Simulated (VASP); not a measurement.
Set up this calculation in VASP 6.6.1, as the native input.

- Task: relaxation of cell and atoms
- Functional: PBE
- Potentials or basis: VASP PAW PBE potentials, release 64 (Zr_sv, H)
- Cutoff: 500 eV
- k mesh: 5 × 5 × 5
- Occupations: gaussian, width 0.2 eV
- Spin: no spin polarisation
- Dipole correction: no
- Further INCAR settings: ALGO = Normal; EDIFF = 1e-07; IBRION = 2; EDIFFG = -0.08; NSW = 36; ISIF = 3

The structure of ZrH5 lies in POSCAR:

```
ZrH5
1.0
    0.0000000000      3.1941726500      4.3973420800
    2.1507782100      0.0000000000      4.3973420800
    2.1507782100      3.1941726500      0.0000000000
Zr H
1 5
Direct
    0.0000000000      0.0000000000      0.0000000000
    0.1681957900      0.3318042100      0.1681957900
    0.3318042100      0.1681957900      0.3318042100
    0.8318042100      0.6681957900      0.8318042100
    0.6681957900      0.8318042100      0.6681957900
    0.5000000000      0.5000000000      0.5000000000
```

The cell was generated, and may not be a known phase.

The input as run:

INCAR

```
  PREC = Accurate
  ENCUT = 500
  EDIFF = 1E-7
  ISMEAR = 0
  SIGMA = 0.2
  LREAL = False
  LASPH = True
  NELM = 120
  ALGO = Normal
  ISIF = 3
  LWAVE = False
  LCHARG = False
  GGA = PE
  IBRION = 2
  NSW = 36
  EDIFFG = -0.08
  GGA_COMPAT = False
  NELMIN = 4
```

KPOINTS

```
regular mesh
0
Gamma
  5 5 5
```

Potentials or basis: VASP PAW PBE potentials, release 64 (Zr_sv, H).

The run is started by

```bash
$ cat potpaw_PBE.64/Zr_sv/POTCAR potpaw_PBE.64/H/POTCAR > POTCAR
$ mpirun -np 1 vasp_std > vasp.out
```

It gave:

| Quantity | Value |
| --- | --- |
| Relaxed volume | 6.59 Å³/atom |
| Relaxed cell | a = 4.506 Å, b = 4.215 Å, c = 3.324 Å, α = 72.32°, β = 63.02°, γ = 44.66° |
| Space group after relaxing (to 0.1 Å) | Fmmm (No. 69) |
| Energy gained by relaxing | 386.1 meV/atom |
| Ionic steps | 23 |
| Pressure after relaxing | 0.0 GPa |
| Largest force after relaxing | 0.043 eV/Å |
| Band gap on the k mesh | zero (an odd number of electrons rules out a gap without spin polarisation) |

Caveat: the k points lie up to 0.42 Å⁻¹ apart in the final cell, too coarse for converged energies and pressures of a metal; the volume moved by over 15 % at a fixed basis, so the end points are rough; an odd number of electrons without spin polarisation forces a metal; a magnetic or distorted state may lie lower; the relaxation stopped at a loose force limit of 0.08 eV/Å, so its end isn't a converged minimum.

It took 7.8 min on 1 thread of Intel Xeon 8481C, on a shared host, peak memory 0.21 GiB.
